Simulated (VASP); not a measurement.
# TaN (Fm-3m) in VASP: notebook

TaN is run at these levels: PBE+D3(BJ); tasks: single point.

All numbers are computed with VASP 6.6.1; they aren't measurements. Logs are shortened: lines on timing, memory, paths and dates and some standing lists are left out, and cuts for length are marked.

**1. The cell of the first run**

It takes space group Fm-3m (No. 225, cubic). Conventional cell: a = 4.386 Å, b = 4.386 Å, c = 4.386 Å, α = 90.00°, β = 90.00°, γ = 90.00°. Ta (site symmetry m-3m) has 6 N at 2.19 Å within 2.9 Å. N (site symmetry m-3m) has 6 Ta at 2.19 Å within 2.9 Å.

**2. Single point, PBE+D3(BJ)**

INCAR

```
SYSTEM = TaN
PREC     = Accurate       ! precision mode
ENCUT    = 600            ! plane-wave cutoff, eV
EDIFF    = 1E-6           ! SCF threshold, eV
ISMEAR   = 0              ! smearing method
SIGMA    = 0.1            ! smearing width, eV
LREAL    = .False.        ! projectors in reciprocal space
LASPH    = .True.         ! aspherical terms in the spheres
NELM     = 120            ! most SCF steps
ALGO     = Normal         ! electronic algorithm
ISIF     = 2              ! what is computed and relaxed
LWAVE    = .False.        ! write WAVECAR
LCHARG   = .False.        ! write CHGCAR
GGA      = PE             ! functional
IVDW     = 12             ! dispersion correction
NBANDS   = 15             ! bands
GGA_COMPAT= .False.
```

KPOINTS

```
regular mesh
0
Gamma
  8 8 8
  0 0 0
```

POSCAR

```
TaN
1.0
    0.0000000000      2.1929062895      2.1929062895
    2.1929062895      0.0000000000      2.1929062895
    2.1929062895      2.1929062895      0.0000000000
Ta N
1 1
Direct
    0.5000000000      0.5000000000      0.5000000000
    0.0000000000      0.0000000000      0.0000000000
```

Potentials or basis: VASP PAW PBE potentials, release 64 (Ta_pv, N).

The run is started by

```console
$ cat potpaw_PBE.64/Ta_pv/POTCAR potpaw_PBE.64/N/POTCAR > POTCAR
$ mpirun -np 1 vasp_std > vasp.out
```

OUTCAR:

```text
SYSTEM = TaN
   PREC = Accurate
   ENCUT = 600
   EDIFF = 1E-6
   ISMEAR = 0
   LREAL = .False.
   LASPH = .True.
   NELM = 120
   ISIF = 2
   GGA = PE
   IVDW = 12
 IVDW          = 12

 ion  position               nearest neighbor table
   1  0.500  0.500  0.500-   2 2.19   2 2.19   2 2.19   2 2.19   2 2.19   2 2.19
   2  0.000  0.000  0.000-   1 2.19   1 2.19   1 2.19   1 2.19   1 2.19   1 2.19

  LATTYP: Found a face centered cubic cell.
 ALAT       =     4.3858125790

  Lattice vectors:

 A1 = (   0.0000000000,   2.1929062895,   2.1929062895)
 A2 = (   2.1929062895,   0.0000000000,   2.1929062895)
 A3 = (   2.1929062895,   2.1929062895,   0.0000000000)

Analysis of symmetry for initial positions (statically):
=====================================================================
 Subroutine PRICEL returns:
 Original cell was already a primitive cell.

 Routine SETGRP: Setting up the symmetry group for a
 face centered cubic supercell.

 Subroutine GETGRP returns: Found 48 space group operations
 (whereof 48 operations were pure point group operations)
 out of a pool of 48 trial point group operations.

The static configuration has the point symmetry O_h .

Analysis of symmetry for dynamics (positions and initial velocities):
=====================================================================
 Subroutine PRICEL returns:
 Original cell was already a primitive cell.

 Routine SETGRP: Setting up the symmetry group for a
 face centered cubic supercell.

 Subroutine GETGRP returns: Found 48 space group operations
 (whereof 48 operations were pure point group operations)
 out of a pool of 48 trial point group operations.

The dynamic configuration has the point symmetry O_h .

 Subroutine INISYM returns: Found 48 space group operations
 (whereof 48 operations are pure point group operations),
 and found     1 'primitive' translations

----------------------------------------------------------------------------------------

                                     Primitive cell

  volume of cell :      21.0907

  direct lattice vectors                    reciprocal lattice vectors
     0.000000000  2.192906290  2.192906290    -0.228007919  0.228007919  0.228007919
     2.192906290  0.000000000  2.192906290     0.228007919 -0.228007919  0.228007919
     2.192906290  2.192906290  0.000000000     0.228007919  0.228007919 -0.228007919

  length of vectors
     3.101237816  3.101237816  3.101237816     0.394921301  0.394921301  0.394921301

  position of ions in fractional coordinates (direct lattice)
     0.500000000  0.500000000  0.500000000
     0.000000000  0.000000000  0.000000000

  ion indices of the primitive-cell ions
   primitive index   ion index
                 1           1
                 2           2

----------------------------------------------------------------------------------------

 KPOINTS: regular mesh

Automatic generation of k-mesh.
 Grid dimensions read from file:
 generate k-points for:    8    8    8

 Generating k-lattice:

  Cartesian coordinates                     Fractional coordinates (reciprocal lattice)
    -0.028500990  0.028500990  0.028500990     0.125000000  0.000000000  0.000000000
     0.028500990 -0.028500990  0.028500990     0.000000000  0.125000000  0.000000000
     0.028500990  0.028500990 -0.028500990     0.000000000  0.000000000  0.125000000

  Length of vectors
     0.049365163  0.049365163  0.049365163

  Shift w.r.t. Gamma in fractional coordinates (k-lattice)
     0.000000000  0.000000000  0.000000000

 Subroutine IBZKPT returns following result:
 ===========================================

 Found     29 irreducible k-points:

 Following reciprocal coordinates:
            Coordinates               Weight
  0.000000  0.000000  0.000000      1.000000
  0.125000  0.000000  0.000000      8.000000
  0.250000  0.000000  0.000000      8.000000
  0.375000  0.000000  0.000000      8.000000
  0.500000  0.000000  0.000000      4.000000
  0.125000  0.125000  0.000000      6.000000
[... 16 lines left out ...]
  0.500000  0.250000  0.125000     48.000000
 -0.375000  0.250000  0.125000     24.000000
 [... further k-points ...]
   k-points           NKPTS =     29   k-points in BZ     NKDIM =     29   number of bands    NBANDS=     15
   number of dos      NEDOS =    301   number of ions     NIONS =      2
   total plane-waves  NPLWV =  21952
   dimension x,y,z NGX =    28 NGY =   28 NGZ =   28
   dimension x,y,z NGXF=    56 NGYF=   56 NGZF=   56
   ions per type =               1   1
   NGX,Y,Z   is equivalent  to a cutoff of  15.01, 15.01, 15.01 a.u.
   NGXF,Y,Z  is equivalent  to a cutoff of  30.02, 30.02, 30.02 a.u.
 SYSTEM =  TaN
   PREC   = accura    normal or accurate (medium, high low for compatibility)
   ISTART =      0    job   : 0-new  1-cont  2-samecut
   ICHARG =      2    charge: 1-file 2-atom 10-const
   ISPIN  =      1    spin polarized calculation?
   LNONCOLLINEAR =      F non collinear calculations
   LSORBIT =      F    spin-orbit coupling
   LASPH  =      T    aspherical Exc in radial PAW
   ENCUT  =  600.0 eV  44.10 Ry    6.64 a.u.   6.19  6.19  6.19*2*pi/ulx,y,z
   NELM   =    120;   NELMIN=  2; NELMDL= -5     # of ELM steps
   EDIFF  = 0.1E-05   stopping-criterion for ELM
   LREAL  =      F    real-space projection
[... 7 lines left out ...]
   TEBEG  =    0.0;   TEEND  =   0.0 temperature during run
   PSTRESS=    0.0 pullay stress
   NELECT =      16.0000    total number of electrons
   NUPDOWN=      -1.0000    fix difference up-down
   EMIN   =  10.00;   EMAX   =-10.00  energy-range for DOS
   EFERMI =   0.00;   METHOD = LEGACY
   ISMEAR =     0;   SIGMA  =   0.10  broadening in eV -4-tet -1-fermi 0-gaus
   EFERMI_NEDOS =   21; number of points for ismear=-14 and -15
   IALGO  =     38    algorithm
   IMIX   =      4    mixing-type and parameters
     AMIX     =   0.40;   BMIX     =  1.00
     AMIX_MAG =   1.60;   BMIX_MAG =  1.00
  volume/ion in A,a.u.               =      10.55        71.16
  Fermi-wavevector in a.u.,A,eV,Ry     =   1.493086  2.821523 30.331537  2.229305
  Thomas-Fermi vector in A             =   2.605531
   LORBIT       =      0    0 simple, 1 ext, 2 COOP (PROOUT), +10 PAW based schemes
   GGA     = PE    functional components
   LHFCALC =     F    Hartree Fock is set to
   AEXX    =    0.0000 exact exchange contribution
   IVDW    =    12    specifies the selected vdW correction
   LEPSILON=     F    determine dielectric tensor
   LRPA    =     F    only Hartree local field effects (RPA)
 non-spin polarized calculation
 Gauss-broadening in eV      SIGMA  =   0.10
  energy-cutoff  :      600.00
  volume of cell :       21.09
 maximum number of plane-waves:       725
 NGX is ok and might be reduce to    28

 number of electron      16.0000000 magnetization

 Free energy of the ion-electron system (eV)
  ---------------------------------------------------
  ext. energy  EPLUGINS =         0.00000000
  ---------------------------------------------------
  free energy    TOTEN  =       -21.79231860 eV

  energy without entropy =      -21.78910687  energy(sigma->0) =      -21.79071273

 E-fermi :   9.6968     XC(G=0): -13.4815

 val. band max:        9.6240432076   @ k =  -0.2500   0.3750   0.1250
 cond. band min:       9.7107144144   @ k =   0.0000   0.0000   0.0000
 fundamental gap:      0.0866712068
 Fermi energy:         9.6967889299

 k-point     1 :       0.0000    0.0000    0.0000
  band No.  band energies     occupation
      1     -26.1127      2.00000
      2     -26.1127      2.00000
      3     -26.1127      2.00000
      4      -9.2904      2.00000
      5       5.7921      2.00000
      6       5.7921      2.00000
      7       5.7921      2.00000
      8       7.5139      2.00000
      9       7.5139      2.00000
     10       7.5139      2.00000
     11       9.7107      0.84388
     12       9.7107      0.84387
     13      11.2312      0.00000
     14      19.0489      0.00000
     15      22.0365      0.00000

 k-point     2 :       0.1250    0.0000    0.0000
  band No.  band energies     occupation
      1     -26.2509      2.00000
      2     -26.1253      2.00000
      3     -26.1253      2.00000
      4      -8.9145      2.00000
      5       4.2354      2.00000
      6       4.7368      2.00000
      7       4.7368      2.00000
      8       8.0450      2.00000
      9       8.0450      2.00000
     10       8.0823      2.00000
     11      11.0699      0.00000
     12      11.0699      0.00000
     13      12.2665      0.00000
     14      20.1735      0.00000
     15      22.0361      0.00000

 k-point     3 :       0.2500    0.0000    0.0000
  band No.  band energies     occupation
      1     -26.5701      2.00000
      2     -26.1554      2.00000
      3     -26.1554      2.00000
      4      -7.9452      2.00000
      5       1.9272      2.00000
      6       3.2997      2.00000
      7       3.2997      2.00000
      8       8.8658      2.00000
      9       9.2480      2.00000
     10       9.2480      2.00000
     11      13.6014      0.00000
     12      13.6014      0.00000
     13      14.0822      0.00000
     14      22.0023      0.00000
     15      22.1351      0.00000
[... 343 lines left out ...]
 k-point    23 :       0.5000    0.2500    0.1250
  band No.  band energies     occupation
      1     -26.7872      2.00000
      2     -26.3984      2.00000
      3     -26.2466      2.00000
      4      -7.0513      2.00000
      5       0.6435      2.00000
      6       2.5338      2.00000
      7       2.9837      2.00000
      8       8.4835      2.00000
      9      11.5934      0.00000
     10      11.8096      0.00000
     11      13.3385      0.00000
     12      15.8147      0.00000
     13      17.9070      0.00000
     14      20.4462      0.00000
     15      22.0511      0.00000

 k-point    24 :      -0.3750    0.2500    0.1250
  band No.  band energies     occupation
      1     -26.8548      2.00000
      2     -26.4204      2.00000
      3     -26.2730      2.00000
      4      -6.8222      2.00000
      5       0.4230      2.00000
      6       2.4996      2.00000
      7       2.5665      2.00000
      8       9.8544      0.02583
      9      10.3116      0.00000
     10      12.2916      0.00000
     11      14.8610      0.00000
     12      16.0644      0.00000
     13      18.1197      0.00000
     14      19.9930      0.00000
     15      22.0483      0.00000

 [... further k-points ...]

------------------------ aborting loop because EDIFF is reached ----------------------------------------

 Edisp (eV)   -0.95284

 E8    (eV) :    -0.4407

  FORCE on cell =-STRESS in cart. coord.  units (eV):
  Direction    XX          YY          ZZ          XY          YZ          ZX
  --------------------------------------------------------------------------------------
  -------------------------------------------------------------------------------------
  Total       0.10078     0.10078     0.10078     0.00000    -0.00000     0.00000
  in kB       7.65576     7.65576     7.65576     0.00000    -0.00000     0.00000
  external pressure =        7.66 kB  Pullay stress =        0.00 kB

 VOLUME and BASIS-vectors are now :
 -----------------------------------------------------------------------------
  energy-cutoff  :      600.00
  volume of cell :       21.09
      direct lattice vectors                 reciprocal lattice vectors
     0.000000000  2.192906290  2.192906290    -0.228007919  0.228007919  0.228007919
     2.192906290  0.000000000  2.192906290     0.228007919 -0.228007919  0.228007919
     2.192906290  2.192906290  0.000000000     0.228007919  0.228007919 -0.228007919

 POSITION                                       TOTAL-FORCE (eV/Angst)
 -----------------------------------------------------------------------------------
      2.19291      2.19291      2.19291         0.000000     -0.000000     -0.000000
      0.00000      0.00000      0.00000        -0.000000      0.000000      0.000000
 -----------------------------------------------------------------------------------
    total drift:                                0.000000      0.000000      0.000000

  FREE ENERGIE OF THE ION-ELECTRON SYSTEM (eV)
  ---------------------------------------------------
  free  energy   TOTEN  =       -22.7451552375 eV

  energy  without entropy=      -22.7419435117  energy(sigma->0) =      -22.74354937
```

Wall time 20 s (1 thread of Intel Xeon (Emerald Rapids), shared host); peak memory 0.17 GiB.

What came out:

```
Free energy                : -22.7452 eV
Pressure                   : 0.8 GPa
Band gap on the k mesh     : zero (bands 8 and 9 overlap by 4.06 eV)
Dispersion energy per atom : -0.476 eV
```

Levels at points of the mesh, in eV from the Fermi level:
```csv
k point,band 5,band 6,band 7,band 8,band 9,band 10,band 11,band 12
"(0.00, 0.00, 0.00)",-3.90,-3.90,-3.90,-2.18,-2.18,-2.18,0.01,0.01
"(0.50, 0.00, 0.00)",-10.50,-7.69,-7.69,1.88,1.88,1.97,3.79,7.57
"(0.50, 0.50, 0.00)",-6.72,-5.58,-4.71,-4.71,2.09,3.54,3.54,4.57
```

Caveat: spin-orbit coupling is left out, which moves the levels of the heavy elements.

**3. Single point, PBE+D3(BJ)**

INCAR

```
ALGO = Normal
EDIFF = 1E-6
ENCUT = 600
GGA = PE
GGA_COMPAT = False
ISIF = 2
ISMEAR = 0
IVDW = 12
LASPH = True
LCHARG = False
LREAL = False
LWAVE = False
NBANDS = 15
NELM = 120
PREC = Accurate
SIGMA = 0.1
```

KPOINTS

```
k-points
0
Gamma
  16 16 16
```

POSCAR

```
TaN
1.0
    0.0000000000      2.1921007028      2.1921007028
    2.1921007028      0.0000000000      2.1921007028
    2.1921007028      2.1921007028      0.0000000000
Ta N
1 1
Direct
    0.5000000000      0.5000000000      0.5000000000
    0.0000000000      0.0000000000      0.0000000000
```

Potentials or basis: VASP PAW PBE potentials, release 64 (Ta_pv, N).

The run is started by

```console
$ cat potpaw_PBE.64/Ta_pv/POTCAR potpaw_PBE.64/N/POTCAR > POTCAR
$ mpirun -np 1 vasp_std > vasp.out
```

Wall time 35 s (1 thread of Intel Xeon 8481C, shared host); peak memory 0.21 GiB.

Results (log left out):

- Free energy: -22.7682 eV
- Pressure: 1.0 GPa
- Band gap on the k mesh: zero (bands 8 and 9 overlap by 4.06 eV)
- Dispersion energy per atom: -0.477 eV

Levels at points of the mesh, in eV from the Fermi level:
| k point | band 5 | band 6 | band 7 | band 8 | band 9 | band 10 | band 11 | band 12 |
| --- | --- | --- | --- | --- | --- | --- | --- | --- |
| (0.00, 0.00, 0.00) | -3.85 | -3.85 | -3.85 | -2.13 | -2.13 | -2.13 | 0.07 | 0.07 |
| (0.50, 0.00, 0.00) | -10.45 | -7.64 | -7.64 | 1.94 | 1.94 | 2.03 | 3.86 | 7.64 |
| (0.50, 0.50, 0.00) | -6.66 | -5.52 | -4.66 | -4.66 | 2.15 | 3.60 | 3.60 | 4.64 |

Caveat: spin-orbit coupling is left out, which moves the levels of the heavy elements.

**4. Single point, PBE+D3(BJ)**

This run uses another cell than the first one, of 10.81 Å³/atom.

INCAR

```
SYSTEM = TaN
ALGO = Normal
EDIFF = 1E-6
ENCUT = 600
GGA = PE
GGA_COMPAT = .FALSE.
ISIF = 2
ISMEAR = 0
IVDW = 12
LASPH = .TRUE.
LCHARG = .FALSE.
LREAL = .FALSE.
LWAVE = .FALSE.
NBANDS = 15
NELM = 120
PREC = Accurate
SIGMA = 0.1
```

KPOINTS

```
k-points
0
G
  8 8 8
  0 0 0
```

POSCAR

```
TaN
1.0
    0.0000000000      2.2113230000      2.2113230000
    2.2113230000      0.0000000000      2.2113230000
    2.2113230000      2.2113230000      0.0000000000
Ta N
1 1
Direct
    0.5000000000      0.5000000000      0.5000000000
    0.0000000000      0.0000000000      0.0000000000
```

The run is started by

```console
$ cat potpaw_PBE.64/Ta_pv/POTCAR potpaw_PBE.64/N/POTCAR > POTCAR
$ mpirun -np 1 vasp_std > vasp.out
```

Run time: 9.9 s. Hardware: 1 thread of Intel Xeon 8481C, shared host; peak memory 0.17 GiB.

Results (log left out):

```yaml
Free_energy: -22.7342 eV
Pressure: -7.6 GPa
Band_gap_on_the_k_mesh: zero (bands 8 and 9 overlap by 3.91 eV)
Dispersion_energy_per_atom: -0.464 eV
```

Levels at points of the mesh, in eV from the Fermi level:
| k point | band 6 | band 7 | band 8 | band 9 | band 10 | band 11 |
| --- | --- | --- | --- | --- | --- | --- |
| (0.00, 0.00, 0.00) | -3.83 | -3.83 | -2.11 | -2.11 | -2.11 | 0.01 |
| (0.50, 0.00, 0.00) | -7.51 | -7.51 | 1.80 | 1.80 | 1.89 | 3.71 |
| (0.50, 0.50, 0.00) | -5.41 | -4.65 | -4.65 | 2.01 | 3.40 | 3.40 |

Caveat: the cell stands under tension; spin-orbit coupling is left out, which moves the levels of the heavy elements.

**5. Summary**

| cell | k mesh | gap on the mesh (eV) | pressure (GPa) |
| --- | --- | --- | --- |
| a = 3.101 Å, angles 60.0°, 2 atoms | 8 × 8 × 8 | none | 0.8 |
| a = 3.100 Å, angles 60.0°, 2 atoms | 16 × 16 × 16 | none | 1.0 |
| a = 3.127 Å, angles 60.0°, 2 atoms | 8 × 8 × 8 | none | -7.6 |

Alike in all rows: task single point; level PBE+D3(BJ); potentials or basis VASP PAW PBE potentials, release 64 (Ta_pv, N); no spin polarisation; cutoff (eV) 600; smearing gaussian 0.1 eV.

Caveats: spin-orbit coupling is left out, which moves the levels of the heavy elements; the cell stands under tension (at least some runs).

Absolute energies hang on the potentials; compare differences alone.

The gap in the log of VASP goes by the Fermi energy; the results here count the filled bands.